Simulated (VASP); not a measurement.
# Ni (P6_3/mmc) in VASP: a series of runs

The runs below take Ni through relaxation of cell and atoms, with PBEsol+D3(BJ), BLYP+D3(BJ).

All numbers are computed with VASP 6.6.1; they aren't measurements. Logs are shortened: lines on timing, memory, paths and dates and some standing lists are left out, and cuts for length are marked.

### Step 1. The cell of the first run

Symmetry: P6_3/mmc, No. 194, hexagonal system. The conventional cell has a = 2.448 Å, b = 2.448 Å, c = 4.073 Å, α = 90.00°, β = 90.00°, γ = 120.00°. Within 3.2 Å of Ni (site symmetry -6m2) lie 12 Ni at 2.45 to 2.48 Å.

This isn't the form of Ni at room conditions, which is fcc.

### Step 2. Relaxation of cell and atoms, PBEsol+D3(BJ), collinear spin, ferromagnetic start

The input, INCAR:

```
SYSTEM = Ni
  ALGO = Normal
  EDIFF = 1E-7
  EDIFFG = -0.01
  ENCUT = 600
  GGA = PS
  IBRION = 2
  ISIF = 3
  ISMEAR = -1
  ISPIN = 2
  IVDW = 12
  LASPH = .True.
  LCHARG = .False.
  LMAXMIX = 4
  LORBIT = 11
  LREAL = .False.
  LWAVE = .False.
  MAGMOM = 2 2
  NELM = 150
  NSW = 80
  PREC = Accurate
  SIGMA = 0.15
```

The input, KPOINTS:

```
k-points
0
Gamma
  15 15 8
  0 0 0
```

The input, POSCAR:

```
Ni
1.0
    2.4480229000      0.0000000000      0.0000000000
   -1.2240114500      2.1200500200      0.0000000000
    0.0000000000      0.0000000000      4.0728075700
Ni
2
Direct
    0.3333333333      0.6666666667      0.2500000000
    0.6666666667      0.3333333333      0.7500000000
```

Potentials or basis: VASP PAW PBE potentials, release 64 (Ni).

The run is started by

```console
$ cat potpaw_PBE.64/Ni/POTCAR > POTCAR
$ mpirun -np 1 vasp_std > vasp.out
```

OUTCAR:

```text
SYSTEM = Ni
   EDIFF = 1E-7
   EDIFFG = -0.01
   ENCUT = 600
   GGA = PS
   IBRION = 2
   ISIF = 3
   ISMEAR = -1
   ISPIN = 2
   IVDW = 12
   LASPH = .True.
   LORBIT = 11
   LREAL = .False.
   NELM = 150
   NSW = 80
   PREC = Accurate
 IVDW          = 12

 ion  position               nearest neighbor table
   1  0.333  0.667  0.250-   2 2.48   2 2.48   2 2.48   2 2.48   2 2.48   2 2.48
   2  0.667  0.333  0.750-   1 2.48   1 2.48   1 2.48   1 2.48   1 2.48   1 2.48

  LATTYP: Found a hexagonal cell.
 ALAT       =     2.4480229000
 C/A-ratio  =     1.6637130192

  Lattice vectors:

 A1 = (   2.4480229000,   0.0000000000,   0.0000000000)
 A2 = (  -1.2240114500,   2.1200500200,   0.0000000000)
 A3 = (   0.0000000000,   0.0000000000,   4.0728075700)

Analysis of symmetry for initial positions (statically):
=====================================================================
 Subroutine PRICEL returns:
 Original cell was already a primitive cell.

 Routine SETGRP: Setting up the symmetry group for a
 hexagonal supercell.

 Subroutine GETGRP returns: Found 24 space group operations
 (whereof 12 operations were pure point group operations)
 out of a pool of 24 trial point group operations.

The static configuration has the point symmetry D_3d.
 The point group associated with its full space group is D_6h.

Analysis of symmetry for dynamics (positions and initial velocities):
=====================================================================
 Subroutine PRICEL returns:
 Original cell was already a primitive cell.

 Routine SETGRP: Setting up the symmetry group for a
 hexagonal supercell.

 Subroutine GETGRP returns: Found 24 space group operations
 (whereof 12 operations were pure point group operations)
 out of a pool of 24 trial point group operations.

The dynamic configuration has the point symmetry D_3d.
 The point group associated with its full space group is D_6h.

Analysis of structural, dynamic, and magnetic symmetry:
=====================================================================
 Subroutine PRICEL returns:
 Original cell was already a primitive cell.

 Routine SETGRP: Setting up the symmetry group for a
 hexagonal supercell.

 Subroutine GETGRP returns: Found 24 space group operations
 (whereof 12 operations were pure point group operations)
 out of a pool of 24 trial point group operations.

The overall configuration has the point symmetry D_3d.
 The point group associated with its full space group is D_6h.

 Subroutine INISYM returns: Found 24 space group operations
 (whereof 12 operations are pure point group operations),
 and found     1 'primitive' translations

----------------------------------------------------------------------------------------

                                     Primitive cell

  volume of cell :      21.1376

  direct lattice vectors                    reciprocal lattice vectors
     2.448022900  0.000000000  0.000000000     0.408492911  0.235843492  0.000000000
    -1.224011450  2.120050020  0.000000000     0.000000000  0.471686984  0.000000000
     0.000000000  0.000000000  4.072807570     0.000000000  0.000000000  0.245530873

  length of vectors
     2.448022900  2.448022900  4.072807570     0.471686984  0.471686984  0.245530873

  position of ions in fractional coordinates (direct lattice)
     0.333333333  0.666666667  0.250000000
     0.666666667  0.333333333  0.750000000

  ion indices of the primitive-cell ions
   primitive index   ion index
                 1           1
                 2           2

----------------------------------------------------------------------------------------

 KPOINTS: k-points

Automatic generation of k-mesh.
 Grid dimensions read from file:
 generate k-points for:   15   15    8

 Generating k-lattice:

  Cartesian coordinates                     Fractional coordinates (reciprocal lattice)
     0.027232861  0.015722899  0.000000000     0.066666667  0.000000000  0.000000000
     0.000000000  0.031445799  0.000000000     0.000000000  0.066666667  0.000000000
     0.000000000  0.000000000  0.030691359     0.000000000  0.000000000  0.125000000

  Length of vectors
     0.031445799  0.031445799  0.030691359

  Shift w.r.t. Gamma in fractional coordinates (k-lattice)
     0.000000000  0.000000000  0.000000000

 Subroutine IBZKPT returns following result:
 ===========================================

 Found    135 irreducible k-points:

 Following reciprocal coordinates:
            Coordinates               Weight
  0.000000  0.000000  0.000000      1.000000
  0.066667  0.000000  0.000000      6.000000
  0.133333 -0.000000  0.000000      6.000000
  0.200000  0.000000  0.000000      6.000000
  0.266667 -0.000000  0.000000      6.000000
  0.333333  0.000000  0.000000      6.000000
[... 16 lines left out ...]
  0.333333  0.200000  0.000000     12.000000
  0.400000  0.200000  0.000000      6.000000
 [... further k-points ...]
   k-points           NKPTS =    135   k-points in BZ     NKDIM =    135   number of bands    NBANDS=     16
   number of dos      NEDOS =    301   number of ions     NIONS =      2
   total plane-waves  NPLWV =  14400
   dimension x,y,z NGX =    20 NGY =   20 NGZ =   36
   dimension x,y,z NGXF=    40 NGYF=   40 NGZF=   72
   ions per type =               2
   NGX,Y,Z   is equivalent  to a cutoff of  13.58, 13.58, 14.69 a.u.
   NGXF,Y,Z  is equivalent  to a cutoff of  27.16, 27.16, 29.39 a.u.
 SYSTEM =  Ni
   PREC   = accura    normal or accurate (medium, high low for compatibility)
   ISTART =      0    job   : 0-new  1-cont  2-samecut
   ICHARG =      2    charge: 1-file 2-atom 10-const
   ISPIN  =      2    spin polarized calculation?
   LNONCOLLINEAR =      F non collinear calculations
   LSORBIT =      F    spin-orbit coupling
   LASPH  =      T    aspherical Exc in radial PAW
   ENCUT  =  600.0 eV  44.10 Ry    6.64 a.u.   4.89  4.89  8.13*2*pi/ulx,y,z
   NELM   =    150;   NELMIN=  2; NELMDL= -5     # of ELM steps
   EDIFF  = 0.1E-06   stopping-criterion for ELM
   LREAL  =      F    real-space projection
   EDIFFG = -.1E-01   stopping-criterion for IOM
   NSW    =     80    number of steps for IOM
   IBRION =      2    ionic relax: 0-MD 1-quasi-New 2-CG
   NFREE  =      1    steps in history (QN), initial steepest desc. (CG)
   ISIF   =      3    stress and relaxation
   ISYM   =      2    0-nonsym 1-usesym 2-fastsym
   POTIM  = 0.5000    time-step for ionic-motion
   TEBEG  =    0.0;   TEEND  =   0.0 temperature during run
   PSTRESS=    0.0 pullay stress
   NELECT =      20.0000    total number of electrons
   NUPDOWN=      -1.0000    fix difference up-down
   EMIN   =  10.00;   EMAX   =-10.00  energy-range for DOS
   EFERMI =   0.00;   METHOD = LEGACY
   ISMEAR =    -1;   SIGMA  =   0.15  broadening in eV -4-tet -1-fermi 0-gaus
   EFERMI_NEDOS =   21; number of points for ismear=-14 and -15
   IALGO  =     38    algorithm
   IMIX   =      4    mixing-type and parameters
     AMIX     =   0.40;   BMIX     =  1.00
     AMIX_MAG =   1.60;   BMIX_MAG =  1.00
  volume/ion in A,a.u.               =      10.57        71.32
  Fermi-wavevector in a.u.,A,eV,Ry     =   1.607187  3.037143 35.144518  2.583049
  Thomas-Fermi vector in A             =   2.703255
   LORBIT       =     11    0 simple, 1 ext, 2 COOP (PROOUT), +10 PAW based schemes
   GGA     = PS    functional components
   LHFCALC =     F    Hartree Fock is set to
   AEXX    =    0.0000 exact exchange contribution
   IVDW    =    12    specifies the selected vdW correction
   LEPSILON=     F    determine dielectric tensor
   LRPA    =     F    only Hartree local field effects (RPA)
 conjugate gradient relaxation of ions
 spin polarized calculation
  energy-cutoff  :      600.00
  volume of cell :       21.14
 maximum number of plane-waves:       726
 NGX is ok and might be reduce to    20

--------------------------------------- Ionic step        1  -------------------------------------------

 number of electron      20.0000004 magnetization       1.1557023

 Free energy of the ion-electron system (eV)
  ---------------------------------------------------
  ext. energy  EPLUGINS =         0.00000000
  ---------------------------------------------------
  free energy    TOTEN  =       -12.35113214 eV

  energy without entropy =      -12.09878669  energy(sigma->0) =      -12.22495941

 E-fermi :   9.6083     XC(G=0): -13.6069

 val. band max:        9.6072851356   @ k =   0.4000   0.0000   0.1250
 cond. band min:       9.6109992932   @ k =   0.2667  -0.0000   0.2500
 fundamental gap:      0.0037141576
 Fermi energy:         9.6082999509

 spin component 1

 k-point     1 :       0.0000    0.0000    0.0000
  band No.  band energies     occupation
      1       0.3362      1.00000
      2       4.5977      1.00000
      3       7.0844      1.00000
      4       7.2461      1.00000
      5       7.2461      1.00000
      6       7.5122      1.00000
[... 8 lines left out ...]
     15      34.8675      0.00000
     16      34.8884      0.00000
[... 1043 lines left out ...]
 POSITION                                       TOTAL-FORCE (eV/Angst)
 -----------------------------------------------------------------------------------
     -0.00000      1.40055      0.99432         0.000000     -0.000000      0.000000
      1.21291      0.70027      2.98296        -0.000000      0.000000     -0.000000
 -----------------------------------------------------------------------------------
    total drift:                               -0.000000      0.000000     -0.000000

  FREE ENERGIE OF THE ION-ELECTRON SYSTEM (eV)
  ---------------------------------------------------
  free  energy   TOTEN  =       -13.2390522711 eV

  energy  without entropy=      -12.9914075061  energy(sigma->0) =      -13.11522989

--------------------------------------- Ionic step        5  -------------------------------------------

 number of electron      20.0000002 magnetization       1.1245381

 Free energy of the ion-electron system (eV)
  ---------------------------------------------------
  ext. energy  EPLUGINS =         0.00000000
  ---------------------------------------------------
  free energy    TOTEN  =       -12.34316720 eV

  energy without entropy =      -12.09543091  energy(sigma->0) =      -12.21929906

 E-fermi :  10.2333     XC(G=0): -13.8597

 val. band max:       10.2322957902   @ k =   0.2667   0.1333   0.2500
 cond. band min:      10.2336901199   @ k =   0.2000   0.0667   0.2500
 fundamental gap:      0.0013943297
 Fermi energy:        10.2333049182

 spin component 1

 k-point     1 :       0.0000    0.0000    0.0000
  band No.  band energies     occupation
      1       0.6560      1.00000
      2       5.0082      1.00000
      3       7.6739      1.00000
      4       7.7696      1.00000
      5       7.7696      1.00000
      6       8.0735      1.00000
[... 8 lines left out ...]
     15      35.8606      0.00000
     16      35.8606      0.00000
[... 923 lines left out ...]
 POSITION                                       TOTAL-FORCE (eV/Angst)
 -----------------------------------------------------------------------------------
     -0.00000      1.40148      0.99318         0.000000     -0.000000      0.000000
      1.21372      0.70074      2.97954        -0.000000      0.000000     -0.000000
 -----------------------------------------------------------------------------------
    total drift:                               -0.000000      0.000000     -0.000000

  FREE ENERGIE OF THE ION-ELECTRON SYSTEM (eV)
  ---------------------------------------------------
  free  energy   TOTEN  =       -13.2390837220 eV

  energy  without entropy=      -12.9913474269  energy(sigma->0) =      -13.11521557

 reached required accuracy - stopping structural energy minimisation

 total charge

# of ion       s       p       d       tot
------------------------------------------
    1        0.531   0.569   8.351   9.451
    2        0.531   0.569   8.351   9.451
--------------------------------------------------
tot          1.062   1.138  16.702  18.901

 magnetization (x)

# of ion       s       p       d       tot
------------------------------------------
    1       -0.004  -0.021   0.590   0.565
    2       -0.004  -0.021   0.590   0.565
--------------------------------------------------
tot         -0.009  -0.042   1.181   1.130
```

It took 3 min on 1 thread of Intel Xeon 6975P-C (Granite Rapids), shared host; peak memory 0.23 GiB.

Results:

```
Free energy                                           : -13.2391 eV
Relaxed volume                                        : 10.14 Å³/atom
Relaxed cell                                          : a = 2.427 Å, b = 2.427 Å, c = 3.973 Å, α = 90.00°, β = 90.00°, γ = 120.00°
Space group after relaxing (to 0.1 Å)                 : P6_3/mmc (No. 194)
Energy gained by relaxing                             : 14.4 meV/atom
Ionic steps                                           : 5
Pressure after relaxing                               : -0.1 GPa
Net moment                                            : 1.12 μB per cell
Site moments                                          : Ni +0.56 μB
Valence electrons inside the program's atomic spheres : Ni 9.45
Dispersion energy per atom                            : -0.448 eV
```

The path:
```tsv
step	energy change (eV)	largest force (eV/Å)	pressure (GPa)	volume (Å³)
1	0.0000	0.0000	-9.07	21.14
2	0.0049	0.0000	12.42	19.36
3	-0.0276	0.0000	0.26	20.25
4	-0.0287	0.0000	0.00	20.27
5	-0.0288	0.0000	-0.06	20.27
```

Final structure:
```
Ni
1.0
     2.42743    0.00000    0.00000
    -1.21372    2.10222    0.00000
     0.00000    0.00000    3.97271
Ni
2
Direct
  0.33333 0.66667 0.25000
  0.66667 0.33333 0.75000
```

Levels at points of the mesh, in eV from the Fermi level:
Spin up:
| k point | band 9 | band 10 | band 11 | band 12 | band 13 | band 14 |
| --- | --- | --- | --- | --- | --- | --- |
| (0.00, 0.00, 0.00) | -1.73 | -0.67 | -0.67 | -0.51 | 6.16 | 23.17 |
| (0.00, 0.00, 0.50) | -0.98 | -0.98 | -0.98 | -0.98 | 15.07 | 15.07 |
Spin down:
| k point | band 6 | band 7 | band 8 | band 9 | band 10 | band 11 | band 12 | band 13 |
| --- | --- | --- | --- | --- | --- | --- | --- | --- |
| (0.00, 0.00, 0.00) | -1.56 | -1.56 | -1.12 | -1.12 | -0.53 | -0.02 | -0.02 | 6.53 |
| (0.00, 0.00, 0.50) | -1.93 | -1.93 | -1.93 | -0.34 | -0.34 | -0.34 | -0.34 | 15.22 |

Caveat: the PAW data sets were made with another functional, which shifts forces and pressure a little.

(Part 1 of 2 ends here.)
